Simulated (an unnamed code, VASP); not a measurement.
## Al5Cl2: VASP beside the unnamed code

```
Al Cl
1.0
     5.06485    0.00000    0.00000
     0.00000    5.06485    0.00000
     0.00000    0.00000    5.41246
Al Cl
5 2
Direct
  0.00000 0.50000 0.77242
  0.50000 0.00000 0.77242
  0.00000 0.50000 0.22758
  0.50000 0.00000 0.22758
  0.00000 0.00000 0.50000
  0.50000 0.50000 0.50000
  0.50000 0.50000 0.00000
```

Alike in both runs: task single point; functional PBE; k mesh 4 × 4 × 4; occupations gaussian, width 0.1 eV; no spin polarisation.

|  | VASP | unnamed code |
| --- | --- | --- |
| version | VASP 6.6.1 | unnamed code |
| potentials or method | VASP PAW PBE potentials, release 64 (Al, Cl) | scalar-relativistic, plane waves, PAW |
| plane-wave cutoff (eV) | 520 | 420 |
| valence electrons in the cell | 29 | 29 |

|  | VASP | unnamed code | unnamed code less VASP |
| --- | --- | --- | --- |
| gap on the k mesh at the Fermi level (eV) | none | none | - |
| pressure (GPa) | 5.4 | 5.4 | +0.05 |
| traceless stress, the component that is largest in VASP (GPa) | 10.46 | 10.51 | +0.051 |
| rms of the force components (eV/Å) | 0.753 | 0.753 | +0.0002 |

Atom by atom the forces differ by 0.000 eV/Å (rms over components). A gap of «none» marks a metal or a gap that the smearing closes.

Cost of the runs:

- unnamed code: 9.3 s of wall time on 1 thread of an Intel Xeon at 2.5 GHz (Skylake/Cascade Lake), started by `dft run input.yaml --threads 1 --pin off --max-ram 2560MiB --backend cpu --events-out ev --progress --plain --runs-dir out`.

Each run was timed once on a host shared with other jobs, which can slow it. A time includes anything else that the run computed. The unnamed code was a development build.
